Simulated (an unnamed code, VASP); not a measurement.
**Two plane-wave programs on SiO2**

```
CELL_PARAMETERS angstrom
-2.51391 2.51391 3.68815
2.51391 -2.51391 3.68815
2.51391 2.51391 -3.68815
ATOMIC_POSITIONS crystal
Si 0.00000 0.00000 0.00000
Si 0.75000 0.25000 0.50000
O 0.96702 0.62500 0.84202
O 0.37500 0.21702 0.34202
O 0.78298 0.12500 0.15798
O 0.87500 0.03298 0.65798
```

Alike in both runs: functional PBE; k mesh 8 × 8 × 8; occupations gaussian, width 0.02 eV; no spin polarisation.

The unnamed code relaxed the structure, and its values are those at the end. VASP's run is a single point on that final structure, the one shown.

|  | VASP | unnamed code |
| --- | --- | --- |
| version | VASP 6.6.1 | unnamed code |
| potentials or method | VASP PAW PBE potentials, release 64 (Si, O) | scalar-relativistic, plane waves, PAW |
| plane-wave cutoff (eV) | 520 | 520 |
| valence electrons in the cell | 32 | 32 |

The unnamed code gave:

- gap on the k mesh at the Fermi level (eV): 5.73
- least direct gap on the mesh (eV): 5.73
- pressure (GPa): 0.0
- rms of the force components (eV/Å): 0.001

Problem. Estimate VASP's values.

Solution. gap on the k mesh at the Fermi level (eV): 5.73; least direct gap on the mesh (eV): 5.73; pressure (GPa): 0.1; rms of the force components (eV/Å): 0.003.

Run times:

- unnamed code: 136 s of wall time on 1 thread of an Arm Neoverse V1, started by `dft run input.yaml --threads 1 --pin off --max-ram 2560MiB --backend cpu --events-out ev --progress --plain --runs-dir out`.

Each time is that of a single run on a shared host, so it is rough. The unnamed code's time covers its whole relaxation, of 7 steps. The unnamed code was a development build. These times show the scale of the cost.
